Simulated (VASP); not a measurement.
Write the native input for VASP 6.6.1 that does the following.

| Quantity | Value |
| --- | --- |
| Task | single point |
| Functional | r2SCAN |
| Potentials or basis | VASP PAW PBE potentials, release 64 (Cd, Se) |
| Cutoff | 440 eV |
| k mesh | 6 × 6 × 1 |
| Occupations | gaussian, width 0.01 eV |
| Spin | no spin polarisation |
| Dipole correction | yes |
| Further INCAR settings | ALGO = Normal; EDIFF = 1e-06; NBANDS = 16 |

CdSe, a slab with vacuum:

```
Cd Se
1.0
     4.41311    0.00000    0.00000
    -2.20655    3.82186    0.00000
     0.00000    0.00000   24.60000
Cd Se
1 1
Direct
  0.33333 0.66667 0.33106
  0.66667 0.33333 0.33561
```

These files were run (other wordings do the same):

POSCAR

```
CdSe
1.0
    4.4131051849      0.0000000000      0.0000000000
   -2.2065525924      3.8218611997      0.0000000000
    0.0000000000      0.0000000000     24.6000000000
Cd Se
1 1
Direct
    0.3333333333      0.6666666667      0.3310589535
    0.6666666667      0.3333333333      0.3356077131
```

INCAR.step1

```
PREC = Accurate
ENCUT = 440
ISMEAR = 0
SIGMA = 0.01
LREAL = False
LASPH = True
NELM = 120
LDIPOL = True
IDIPOL = 3
DIPOL = 0.5 0.5 0.333
NBANDS = 16
GGA = PE
ALGO = Normal
EDIFF = 1E-5
LWAVE = True
LCHARG = False
GGA_COMPAT = False
NELMDL = -8
```

INCAR.step2

```
PREC = Accurate
ENCUT = 440
EDIFF = 1E-6
ISMEAR = 0
SIGMA = 0.01
LREAL = False
LASPH = True
NELM = 120
ALGO = Normal
ISIF = 2
LWAVE = False
LCHARG = False
LDIPOL = True
IDIPOL = 3
DIPOL = 0.5 0.5 0.333
METAGGA = R2SCAN
LMIXTAU = True
NBANDS = 16
ISTART = 1
GGA_COMPAT = False
```

KPOINTS

```
Automatic mesh
0
Gamma
  6 6 1
```

Potentials or basis: VASP PAW PBE potentials, release 64 (Cd, Se).

The run is started by

```sh
$ cat potpaw_PBE.64/Cd/POTCAR potpaw_PBE.64/Se/POTCAR > POTCAR
$ cp INCAR.step1 INCAR
$ mpirun -np 1 vasp_std > vasp.out
$ cp INCAR.step2 INCAR
$ mpirun -np 1 vasp_std > vasp.out
```

It gave:

```
Band gap on the k mesh : 1.65 eV
```

It took 8 min on 1 thread of Intel Xeon 8481C, on a shared host, peak memory 0.44 GiB.
